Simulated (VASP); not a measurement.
# GaN (I-4m2) in VASP: a series of runs, part 2 of 2

VASP 6.6.1.

### Step 3. Dielectric tensor, r2SCAN (uniaxial z strain -4.0%)

Contents of INCAR:

```
PREC     = Accurate       # precision mode
ENCUT    = 520            # plane-wave cutoff, eV
EDIFF    = 1E-8           # SCF threshold, eV
ISMEAR   = 0              # smearing method
SIGMA    = 0.01           # smearing width, eV
LREAL    = False          # projectors in reciprocal space
LASPH    = True           # aspherical terms in the spheres
NELM     = 60             # most SCF steps
ALGO     = Normal         # electronic algorithm
ISIF     = 2              # what is computed and relaxed
LWAVE    = False          # write WAVECAR
LCHARG   = False          # write CHGCAR
METAGGA  = R2SCAN         # meta-GGA
LMIXTAU  = True         
LCALCEPS = True
```

Contents of KPOINTS:

```
Automatic mesh
0
Gamma
  8 8 8
```

Contents of POSCAR:

```
GaN
1.0
    0.0000000000      2.2489525411      2.1589944395
    2.2489525411      0.0000000000      2.1589944395
    2.2489525411      2.2489525411      0.0000000000
Ga N
1 1
Direct
    0.0000000000      0.0000000000      0.0000000000
    0.2500000000      0.2500000000      0.2500000000
```

Potentials or basis: VASP PAW PBE potentials, release 64 (Ga_d, N).

Run with:

```console
$ cat potpaw_PBE.64/Ga_d/POTCAR potpaw_PBE.64/N/POTCAR > POTCAR
$ mpirun -np 1 vasp_std > vasp.out
```

OUTCAR:

```text
PREC = Accurate
   ENCUT = 520
   EDIFF = 1E-8
   ISMEAR = 0
   LREAL = False
   LASPH = True
   NELM = 60
   ISIF = 2
   METAGGA = R2SCAN

 ion  position               nearest neighbor table
   1  0.000  0.000  0.000-   2 1.92   2 1.92   2 1.92   2 1.92
   2  0.250  0.250  0.250-   1 1.92   1 1.92   1 1.92   1 1.92

  LATTYP: Found a body centered tetragonal cell.
 ALAT       =     3.1804991848
 C/A-ratio  =     1.3576450199

  Lattice vectors:

[... 606 lines left out ...]
    3     0.00000     0.00000     2.60659
 ion    2
    1    -2.67091     0.00000     0.00000
    2     0.00000    -2.67091     0.00000
    3     0.00000     0.00000    -2.60659

  FORCE on cell =-STRESS in cart. coord.  units (eV):
  Direction    XX          YY          ZZ          XY          YZ          ZX
  --------------------------------------------------------------------------------------
  -------------------------------------------------------------------------------------
  Total        1.1273619      1.1273619      1.7474105      0.0000000      0.0000000      0.0000000
  in kB       82.7050114     82.7050114    128.1927401      0.0000000      0.0000000      0.0000000
  external PRESSURE =      97.8675876 kB  Pullay stress =       0.0000000 kB

 VOLUME and BASIS-vectors are now :
 -----------------------------------------------------------------------------
  energy-cutoff  :      520.00
  volume of cell :       21.84
      direct lattice vectors                 reciprocal lattice vectors
     0.000000000  2.248952541  2.158994439    -0.222325723  0.222325723  0.231589295
     2.248952541  0.000000000  2.158994439     0.222325723 -0.222325723  0.231589295
     2.248952541  2.248952541  0.000000000     0.222325723  0.222325723 -0.231589295

 POSITION                                       TOTAL-FORCE (eV/Angst)
 -----------------------------------------------------------------------------------
      0.00000      0.00000      0.00000         0.000000      0.000000      0.000000
      1.12448      1.12448      1.07950        -0.000000     -0.000000     -0.000000
 -----------------------------------------------------------------------------------
    total drift:                                0.000008      0.000008      0.000009

  FREE ENERGIE OF THE ION-ELECTRON SYSTEM (eV)
  ---------------------------------------------------
  free  energy   TOTEN  =       -21.8558779529 eV

  energy  without entropy=      -21.8558779529  energy(sigma->0) =      -21.85587795
```

OSZICAR:

```text
N       E                     dE             d eps       ncg     rms          rms(c)
DAV:   1     0.819550787945E+02    0.81955E+02   -0.99412E+03  1563   0.256E+03
DAV:   2    -0.193197793278E+02   -0.10127E+03   -0.96380E+02  1762   0.377E+02
DAV:   3    -0.267095480850E+02   -0.73898E+01   -0.73474E+01  1724   0.933E+01
[... 13 lines left out ...]
DMP:  11    -0.218558778930E+02   -0.50341E-07   -0.35989E-07  1950   0.461E-07   0.844E-07
DMP:  12    -0.218558779199E+02   -0.26986E-07   -0.20156E-07  1950   0.270E-07   0.450E-07
DMP:  13    -0.218558779359E+02   -0.15915E-07   -0.13212E-07  1950   0.176E-07   0.296E-07
DMP:  14    -0.218558779465E+02   -0.10656E-07   -0.80558E-08  1950   0.937E-08   0.207E-07
DMP:  15    -0.218558779529E+02   -0.64279E-08   -0.44978E-08  1950   0.497E-08   0.121E-07
   1 F= -.21855878E+02 E0= -.21855878E+02  d E =-.193393E-12
```

stdout:

```text
POSCAR found type information on POSCAR GaN
 POSCAR found :  2 types and       2 ions
 scaLAPACK will be used
 -----------------------------------------------------------------------------
|                                                                             |
[... 106 lines left out ...]
dp_tot=(  0.143E-05  0.136E-05  0.506E-02 )  diag[e(oo)]=(    ---      ---    5.18982 )
 p_tot=(  0.562E+01  0.562E+01  0.540E+01 )
dp_tot=(  0.142E-05  0.135E-05  0.506E-02 )  diag[e(oo)]=(    ---      ---    5.19422 )
 p_tot=(  0.562E+01  0.562E+01  0.540E+01 )
dp_tot=(  0.141E-05  0.135E-05  0.507E-02 )  diag[e(oo)]=(    ---      ---    5.19870 )
 final diagonalization full
 p_tot=(  0.562E+01  0.562E+01  0.540E+01 )
dp_tot=(  0.141E-05  0.135E-05  0.507E-02 )  diag[e(oo)]=(    ---      ---    5.20229 )
```

Run time: 48 min. Hardware: 1 thread of Intel Xeon 8259CL, shared host; peak memory 0.45 GiB.

What came out:

| Quantity | Value |
| --- | --- |
| Band gap on the k mesh | 2.31 eV |
| Electronic dielectric tensor (diagonal) | 5.27, 5.27, 5.20 |
| Born charges (mean of the diagonal) | Ga +2.65; N -2.65 e |

Electronic dielectric tensor:
```
5.27 0.00 0.00
0.00 5.27 0.00
0.00 0.00 5.20
```

Born effective charge tensors (e):
atom 1, Ga
```
2.67 0.00 0.00
0.00 2.67 0.00
0.00 0.00 2.61
```
atom 2, N
```
-2.67  0.00  0.00
 0.00 -2.67  0.00
 0.00  0.00 -2.61
```

Dipole moments of the cell (e·Å, modulo the quantum): ionic 5.622, 5.622, 5.397; electronic -0.001, -0.001, 0.004

Caveat: the cell differs from its parent crystal (uniaxial z strain -4.0%); the structure was generated, so it needn't be the stable form of GaN; the PAW data sets were made with another functional, which shifts forces and pressure a little.
